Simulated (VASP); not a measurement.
Input of a VASP 6.6.1 run:

INCAR

```
SYSTEM = PW2
PREC     = Accurate       ! precision mode
ENCUT    = 600            ! plane-wave cutoff, eV
EDIFF    = 1E-7           ! SCF threshold, eV
ISMEAR   = 0              ! smearing method
SIGMA    = 0.1            ! smearing width, eV
LREAL    = .FALSE.        ! projectors in reciprocal space
LASPH    = .TRUE.         ! aspherical terms in the spheres
NELM     = 80             ! most SCF steps
ALGO     = Fast           ! electronic algorithm
ISIF     = 3              ! what is computed and relaxed
LWAVE    = .FALSE.        ! write WAVECAR
LCHARG   = .FALSE.        ! write CHGCAR
GGA      = PE             ! functional
IBRION   = 2              ! ionic algorithm
NSW      = 100            ! ionic steps
EDIFFG   = -0.01          ! ionic threshold
```

KPOINTS

```
Automatic mesh
0
G
  6 6 10
  0 0 0
```

Contents of POSCAR:

```
PW2
1.0
    5.5692572799      0.0000000000      0.0000000000
    0.0000000000      5.5692572799      0.0000000000
    0.0000000000      0.0000000000      3.3118803483
P W
2 4
Direct
    0.0000000000      0.0000000000      0.0000000000
    0.5000000000      0.5000000000      0.5000000000
    0.2948898093      0.2948898093      0.0000000000
    0.2051101907      0.7948898093      0.5000000000
    0.7051101907      0.7051101907      0.0000000000
    0.7948898093      0.2051101907      0.5000000000
```

Potentials or basis: VASP PAW PBE potentials, release 64 (P, W_sv).

The run is started by

```console
$ cat potpaw_PBE.64/P/POTCAR potpaw_PBE.64/W_sv/POTCAR > POTCAR
$ mpirun -np 1 vasp_std > vasp.out
```

Problem. Estimate the band gap on the k mesh.

Solution. Zero (bands 33 and 34 overlap by 1.35 eV).

The path:
| step | energy change (eV) | largest force (eV/Å) | pressure (GPa) | volume (Å³) |
| --- | --- | --- | --- | --- |
| 1 | 0.0000 | 0.0438 | -0.08 | 102.72 |
| 2 | -0.0004 | 0.0185 | 0.24 | 102.60 |
| 3 | -0.0004 | 0.0032 | 0.17 | 102.63 |
| 4 | -0.0003 | 0.0163 | -0.27 | 102.85 |
| 5 | -0.0005 | 0.0086 | 0.00 | 102.72 |

Caveat: spin-orbit coupling is left out, which moves the levels of the heavy elements.

Timing: the PBE cell relaxation behind this (6 atoms in its input) needed 35 min of wall time on one MPI rank of virtual AMD Turin. The host was shared with other jobs, which can slow a run.
